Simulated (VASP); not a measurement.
Here is a VASP 6.6.1 calculation.

Contents of INCAR:

```
ALGO = Normal ; EDIFF = 1E-7
ENCUT = 520 ; GGA = PE
ISIF = 2 ; ISMEAR = 0
LASPH = T ; LCHARG = F
LREAL = F ; LWAVE = F
NBANDS = 57 ; NELM = 80
PREC = Accurate ; SIGMA = 0.1
```

KPOINTS

```
k-points
0
Gamma
  6 6 6
```

File POSCAR:

```
Ca2Al2O3
1.0
   -3.7039428229      3.7039428229      3.7039428229
    3.7039428229     -3.7039428229      3.7039428229
    3.7039428229      3.7039428229     -3.7039428229
Ca Al O
4 4 6
Direct
    0.0010458836      0.5000000000      0.0000000000
    0.0000000000      0.0010458836      0.5000000000
    0.5000000000      0.0000000000      0.0010458836
    0.4989541164      0.4989541164      0.4989541164
    0.5000000000      0.0000000000      0.4988220239
    0.4988220239      0.5000000000      0.0000000000
    0.0000000000      0.4988220239      0.5000000000
    0.0011779761      0.0011779761      0.0011779761
    0.5263944789      0.7500000000      0.2763944789
    0.2500000000      0.2236055211      0.9736055211
    0.7500000000      0.2763944789      0.5263944789
    0.9736055211      0.2500000000      0.2236055211
    0.2236055211      0.9736055211      0.2500000000
    0.2763944789      0.5263944789      0.7500000000
```

Potentials or basis: VASP PAW PBE potentials, release 64 (Ca_sv, Al, O).

Run with:

```sh
$ cat potpaw_PBE.64/Ca_sv/POTCAR potpaw_PBE.64/Al/POTCAR potpaw_PBE.64/O/POTCAR > POTCAR
$ mpirun -np 1 vasp_std > vasp.out
```

What does it give for the band gap on the k mesh?

Zero (bands 44 and 45 overlap by 0.18 eV).

Estimate the pressure.

0.1 GPa.

Forces in eV/Å, atoms in the order of the input:
```
Ca   0.006 -0.006 -0.006
Ca  -0.006  0.006 -0.006
Ca  -0.006 -0.006  0.006
Ca   0.006  0.006  0.006
Al  -0.003 -0.003  0.003
Al   0.003 -0.003 -0.003
Al  -0.003  0.003 -0.003
Al   0.003  0.003  0.003
O    0.000  0.000  0.000
O    0.000  0.000  0.000
O    0.000  0.000  0.000
O    0.000  0.000  0.000
O    0.000  0.000  0.000
O    0.000  0.000  0.000
```

The PBE single point behind this (14 atoms in its input) needed 5.1 min (wall time) on one MPI rank of AMD EPYC 9R14 (Zen 4). The host was shared with other jobs, which can slow a run.
